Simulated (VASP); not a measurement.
# MoS2 in VASP: relaxation of the atoms with PBE

Aim: the relaxation of the atoms of MoS2 with PBE.

Everything below comes from runs of VASP 6.6.1. Logs are shortened: lines on timing, memory, paths and dates and some standing lists are left out, and cuts for length are marked.

## (1) The cell of the first run

The cell holds a slab with vacuum, 6 atoms: a = 3.171 Å, b = 3.171 Å, c = 29.173 Å, α = 90.00°, β = 90.00°, γ = 120.00°.

## (2) Relaxation of the atoms, PBE, collinear spin

INCAR reads:

```
SYSTEM = MoS2
  PREC = Accurate
  ENCUT = 520
  EDIFF = 1E-7
  ISMEAR = 0
  SIGMA = 0.05
  LREAL = .False.
  LASPH = .True.
  NELM = 150
  ALGO = Normal
  ISIF = 2
  LWAVE = .False.
  LCHARG = .False.
  ISPIN = 2
  MAGMOM = 0 0 0 0 1 1
  LORBIT = 11
  LMAXMIX = 4
  LDIPOL = .True.
  IDIPOL = 3
  DIPOL = 0.5 0.5 0.500
  GGA = PE
  IBRION = 2
  NSW = 60
  EDIFFG = -0.04
  KPAR = 4
```

KPOINTS reads:

```
Automatic mesh
0
Gamma
  9 9 1
  0 0 0
```

POSCAR reads:

```
MoS2
1.0
    3.1710014900      0.0000000000      0.0000000000
   -1.5855007500      2.7461678500      0.0000000000
    0.0000000000      0.0000000000     29.1725001791
S Mo
4 2
Selective dynamics
Direct
    0.0000000000      0.0000000000      0.3427885830  F F F
    0.3333333300      0.6666666700      0.4475961912  F F F
    0.6666666700      0.3333333300      0.5524038088  T T T
    0.0000000000      0.0000000000      0.6572114170  T T T
    0.6666666700      0.3333333300      0.3951923918  F F F
    0.3333333300      0.6666666700      0.6048076082  T T T
```

Potentials or basis: VASP PAW PBE potentials, release 64 (S, Mo_sv).

On the command line:

```sh
cat potpaw_PBE.64/S/POTCAR potpaw_PBE.64/Mo_sv/POTCAR > POTCAR
mpirun -np 4 vasp_std > vasp.out
```

OUTCAR:

```text
SYSTEM = MoS2
   PREC = Accurate
   ENCUT = 520
   EDIFF = 1E-7
   ISMEAR = 0
   LREAL = .False.
   LASPH = .True.
   NELM = 150
   ISIF = 2
   ISPIN = 2
   LORBIT = 11
   GGA = PE
   IBRION = 2
   NSW = 60
   EDIFFG = -0.04

 ion  position               nearest neighbor table
   1  0.000  0.000  0.343-   5 2.39   5 2.39   5 2.39
   2  0.333  0.667  0.448-   5 2.39   5 2.39   5 2.39
   3  0.667  0.333  0.552-   6 2.39   6 2.39   6 2.39
   4  0.000  0.000  0.657-   6 2.39   6 2.39   6 2.39
   5  0.667  0.333  0.395-   2 2.39   2 2.39   2 2.39   1 2.39   1 2.39   1 2.39
   6  0.333  0.667  0.605-   3 2.39   3 2.39   3 2.39   4 2.39   4 2.39   4 2.39

  LATTYP: Found a hexagonal cell.
 ALAT       =     3.1710014900
 C/A-ratio  =     9.1997749831

  Lattice vectors:

 A1 = (   3.1710014900,   0.0000000000,   0.0000000000)
 A2 = (  -1.5855007500,   2.7461678500,   0.0000000000)
 A3 = (   0.0000000000,   0.0000000000,  29.1725001791)

Analysis of symmetry for initial positions (statically):
=====================================================================
 Subroutine PRICEL returns:
 Original cell was already a primitive cell.

 Routine SETGRP: Setting up the symmetry group for a
 hexagonal supercell.

 Subroutine GETGRP returns: Found 12 space group operations
 (whereof 12 operations were pure point group operations)
 out of a pool of 24 trial point group operations.

The static configuration has the point symmetry D_3d.

Analysis of symmetry for dynamics (positions and initial velocities):
=====================================================================
 Subroutine PRICEL returns:
 Original cell was already a primitive cell.

 Routine SETGRP: Setting up the symmetry group for a
 hexagonal supercell.

 Subroutine GETGRP returns: Found 12 space group operations
 (whereof 12 operations were pure point group operations)
 out of a pool of 24 trial point group operations.

The dynamic configuration has the point symmetry D_3d.

Analysis of constrained symmetry for selective dynamics:
=====================================================================
 Subroutine PRICEL returns:
 Original cell was already a primitive cell.

 Routine SETGRP: Setting up the symmetry group for a
 hexagonal supercell.

 Subroutine GETGRP returns: Found  6 space group operations
 (whereof  6 operations were pure point group operations)
 out of a pool of 24 trial point group operations.

The constrained configuration has the point symmetry C_3v.

Analysis of structural, dynamic, and magnetic symmetry:
=====================================================================
 Subroutine PRICEL returns:
 Original cell was already a primitive cell.

 Routine SETGRP: Setting up the symmetry group for a
 hexagonal supercell.

 Subroutine GETGRP returns: Found  6 space group operations
 (whereof  6 operations were pure point group operations)
 out of a pool of 24 trial point group operations.

The overall configuration has the point symmetry C_3v.

 Subroutine INISYM returns: Found  6 space group operations
 (whereof  6 operations are pure point group operations),
 and found     1 'primitive' translations

----------------------------------------------------------------------------------------

                                     Primitive cell

  volume of cell :     254.0371

  direct lattice vectors                    reciprocal lattice vectors
     3.171001490  0.000000000  0.000000000     0.315357783  0.182071901  0.000000000
    -1.585500750  2.746167850  0.000000000     0.000000000  0.364143801  0.000000000
     0.000000000  0.000000000 29.172500179     0.000000000  0.000000000  0.034278858

  length of vectors
     3.171001490  3.171001496 29.172500179     0.364143802  0.364143801  0.034278858

  position of ions in fractional coordinates (direct lattice)
     0.000000000  0.000000000  0.342788583
     0.333333330  0.666666670  0.447596191
     0.666666670  0.333333330  0.552403809
     0.000000000  0.000000000  0.657211417
     0.666666670  0.333333330  0.395192392
     0.333333330  0.666666670  0.604807608

  ion indices of the primitive-cell ions
   primitive index   ion index
[... 51 lines left out ...]
   dimension x,y,z NGXF=    48 NGYF=   48 NGZF=  448
   ions per type =               4   2
   NGX,Y,Z   is equivalent  to a cutoff of  12.58, 12.58, 12.77 a.u.
   NGXF,Y,Z  is equivalent  to a cutoff of  25.16, 25.16, 25.53 a.u.
 SYSTEM =  MoS2
   PREC   = accura    normal or accurate (medium, high low for compatibility)
   ISTART =      0    job   : 0-new  1-cont  2-samecut
   ICHARG =      2    charge: 1-file 2-atom 10-const
   ISPIN  =      2    spin polarized calculation?
   LNONCOLLINEAR =      F non collinear calculations
   LSORBIT =      F    spin-orbit coupling
   LASPH  =      T    aspherical Exc in radial PAW
   ENCUT  =  520.0 eV  38.22 Ry    6.18 a.u.   5.90  5.90 54.24*2*pi/ulx,y,z
   NELM   =    150;   NELMIN=  2; NELMDL= -5     # of ELM steps
   EDIFF  = 0.1E-06   stopping-criterion for ELM
   LREAL  =      F    real-space projection
   EDIFFG = -.4E-01   stopping-criterion for IOM
   NSW    =     60    number of steps for IOM
   IBRION =      2    ionic relax: 0-MD 1-quasi-New 2-CG
   NFREE  =      1    steps in history (QN), initial steepest desc. (CG)
   ISIF   =      2    stress and relaxation
   ISYM   =      2    0-nonsym 1-usesym 2-fastsym
   POTIM  = 0.5000    time-step for ionic-motion
   TEBEG  =    0.0;   TEEND  =   0.0 temperature during run
   PSTRESS=    0.0 pullay stress
   NELECT =      52.0000    total number of electrons
   NUPDOWN=      -1.0000    fix difference up-down
   EMIN   =  10.00;   EMAX   =-10.00  energy-range for DOS
   EFERMI =   0.00;   METHOD = LEGACY
   ISMEAR =     0;   SIGMA  =   0.05  broadening in eV -4-tet -1-fermi 0-gaus
   EFERMI_NEDOS =   21; number of points for ismear=-14 and -15
   IALGO  =     38    algorithm
   IMIX   =      4    mixing-type and parameters
     AMIX     =   0.40;   BMIX     =  1.00
     AMIX_MAG =   1.60;   BMIX_MAG =  1.00
  volume/ion in A,a.u.               =      42.34       285.72
  Fermi-wavevector in a.u.,A,eV,Ry     =   0.964814  1.823234 12.665199  0.930866
  Thomas-Fermi vector in A             =   2.094477
   LORBIT       =     11    0 simple, 1 ext, 2 COOP (PROOUT), +10 PAW based schemes
   GGA     = PE    functional components
   LHFCALC =     F    Hartree Fock is set to
   AEXX    =    0.0000 exact exchange contribution
   IVDW    =     0    specifies the selected vdW correction
   LEPSILON=     F    determine dielectric tensor
   LRPA    =     F    only Hartree local field effects (RPA)
 conjugate gradient relaxation of ions
 spin polarized calculation
 Gauss-broadening in eV      SIGMA  =   0.05
  energy-cutoff  :      520.00
  volume of cell :      254.04
 maximum number of plane-waves:      6890
 NGX is ok and might be reduce to    24

--------------------------------------- Ionic step        1  -------------------------------------------

 number of electron      51.9999995 magnetization      -0.0000507

 number of electron      51.9999995 magnetization       0.0000011

 Free energy of the ion-electron system (eV)
  ---------------------------------------------------
  ext. energy  EPLUGINS =         0.00000000
  ---------------------------------------------------
  free energy    TOTEN  =       -41.89235475 eV

  energy without entropy =      -41.89207150  energy(sigma->0) =      -41.89221313

------------------------ aborting loop because EDIFF is reached ----------------------------------------

 vacuum level on the upper side and lower side of the slab       (xc-potential included)         0.001         0.001

  FORCE on cell =-STRESS in cart. coord.  units (eV):
  Direction    XX          YY          ZZ          XY          YZ          ZX
  --------------------------------------------------------------------------------------
  -------------------------------------------------------------------------------------
  Total        4.1626043      4.1626043      6.7115083     -0.0000000      0.0000000     -0.0000000
  in kB       26.2529756     26.2529757     42.3285642     -0.0000000      0.0000000     -0.0000000
  external PRESSURE =      31.6115051 kB  Pullay stress =       0.0000000 kB
[... 105 lines left out ...]
  energy  without entropy=      -41.9513850069  energy(sigma->0) =      -41.95215179

 vacuum level on the upper side and lower side of the slab       (xc-potential included)         0.022        -0.021

 dipolmoment           0.000000      0.000000     -0.001559 electrons x Angstroem

[... ionic steps 4 to 21 ...]

--------------------------------------- Ionic step       22  -------------------------------------------

 number of electron      51.9999996 magnetization       0.0000000

------------------------ aborting loop because EDIFF is reached ----------------------------------------
[... 77 lines left out ...]
--------------------------------------- Ionic step       24  -------------------------------------------

 number of electron      51.9999995 magnetization      -0.0000000

 dipolmoment           0.000000      0.000000      0.001387 electrons x Angstroem

 Free energy of the ion-electron system (eV)
  ---------------------------------------------------
  ext. energy  EPLUGINS =         0.00000000
  ---------------------------------------------------
  free energy    TOTEN  =       -41.97691735 eV

  energy without entropy =      -41.97662637  energy(sigma->0) =      -41.97677186

 E-fermi :   0.2310     XC(G=0):  -4.9645

 val. band max:        0.1632135845   @ k =   0.0000   0.0000   0.0000
 cond. band min:       0.3120997320   @ k =   0.2222   0.2222   0.0000
 fundamental gap:      0.1488861475
 Fermi energy:         0.2309610985

 spin component 1

 k-point     1 :       0.0000    0.0000    0.0000
  band No.  band energies     occupation
      1     -61.4637      1.00000
      2     -61.4619      1.00000
      3     -35.5266      1.00000
      4     -35.5106      1.00000
      5     -35.4629      1.00000
      6     -35.4629      1.00000
[... 409 lines left out ...]
     31       3.4560      0.00000
     32       3.5458      0.00000
 Fermi energy:         0.2309610985

 spin component 2

 k-point     1 :       0.0000    0.0000    0.0000
  band No.  band energies     occupation
      1     -61.4637      1.00000
      2     -61.4619      1.00000
      3     -35.5266      1.00000
      4     -35.5106      1.00000
      5     -35.4629      1.00000
      6     -35.4629      1.00000
[... 444 lines left out ...]
  FREE ENERGIE OF THE ION-ELECTRON SYSTEM (eV)
  ---------------------------------------------------
  free  energy   TOTEN  =       -41.9769173504 eV

  energy  without entropy=      -41.9766263734  energy(sigma->0) =      -41.97677186

 reached required accuracy - stopping structural energy minimisation

 vacuum level on the upper side and lower side of the slab         5.350         5.330

 total charge

# of ion       s       p       d       tot
------------------------------------------
    1        1.365   2.348   0.000   3.713
    2        1.366   2.345   0.000   3.711
    3        1.367   2.318   0.000   3.684
    4        1.366   2.320   0.000   3.686
    5        2.305   6.234   3.958  12.497
    6        2.288   6.213   3.893  12.394
--------------------------------------------------
tot         10.056  21.778   7.852  39.685

 magnetization (x)

# of ion       s       p       d       tot
------------------------------------------
    1       -0.000  -0.000   0.000  -0.000
    2       -0.000  -0.000   0.000  -0.000
    3       -0.000  -0.000   0.000  -0.000
    4        0.000   0.000   0.000   0.000
    5        0.000   0.000   0.000   0.000
    6        0.000  -0.000  -0.000  -0.000
--------------------------------------------------
tot         -0.000  -0.000   0.000  -0.000
```

Wall time 14 min (4 MPI ranks of Intel Xeon 6975P-C (Granite Rapids), shared host); peak memory 0.55 GiB.

What came out:

```yaml
Free_energy: -41.9769 eV
Energy_gained_by_relaxing: 14.1 meV/atom
Ionic_steps: 24
Band_gap_on_the_k_mesh: zero (filled and empty bands overlap)
Net_moment: 0.00 μB per cell
Valence_electrons_inside_the_program's_atomic_spheres: S 3.71, 3.68, 3.69 (each value once); Mo 12.50, 12.39
```

Step by step:
```tsv
step	energy change (eV)	largest force on free atoms (eV/Å)	pressure (GPa)
1	0.0000	1.0472	3.16
2	-0.0581	0.2230	2.11
3	-0.0606	0.0582	1.86
4	-0.0605	0.0587	1.84
5	-0.0608	0.0603	1.84
6	-0.0612	0.1080	1.83
7	-0.0613	0.1049	1.83
8	-0.0616	0.0946	1.84
9	-0.0622	0.0745	1.84
10	-0.0633	0.0426	1.85
11	-0.0649	0.1342	1.88
12	-0.0657	0.3497	1.93
13	-0.0658	0.2942	1.91
14	-0.0659	0.2935	1.91
15	-0.0664	0.2904	1.92
16	-0.0673	0.2852	1.92
17	-0.0690	0.2742	1.92
18	-0.0719	0.2525	1.94
19	-0.0762	0.2389	1.96
20	-0.0799	0.2917	2.03
21	-0.0840	0.1085	1.79
22	-0.0841	0.1175	1.76
23	-0.0845	0.0491	1.67
24	-0.0846	0.0291	1.69
```

Final structure:
```yaml
crystal:
  lattice:
    - [3.17100, 0.00000, 0.00000]
    - [-1.58550, 2.74617, 0.00000]
    - [0.00000, 0.00000, 29.17250]
  atoms:
    - { symbol: S, position: [0.00000, 0.00000, 0.34279] }
    - { symbol: S, position: [0.33333, 0.66667, 0.44760] }
    - { symbol: S, position: [0.66667, 0.33333, 0.56583] }
    - { symbol: S, position: [0.00000, 0.00000, 0.67510] }
    - { symbol: Mo, position: [0.66667, 0.33333, 0.39519] }
    - { symbol: Mo, position: [0.33333, 0.66667, 0.62049] }
```

Levels at points of the mesh, in eV from the Fermi level:
Spin up:
| k point | band 23 | band 24 | band 25 | band 26 | band 27 | band 28 | band 29 | band 30 |
| --- | --- | --- | --- | --- | --- | --- | --- | --- |
| (0.00, 0.00, 0.00) | -0.94 | -0.78 | -0.78 | -0.48 | -0.22 | -0.22 | -0.07 | -0.07 |
Spin down:
```
           k point  band 23  band 24  band 25  band 26  band 27  band 28  band 29  band 30
(0.00, 0.00, 0.00)    -0.94    -0.78    -0.78    -0.48    -0.22    -0.22    -0.07    -0.07
```

The gap in the log of VASP goes by the Fermi energy; the results here count the filled bands.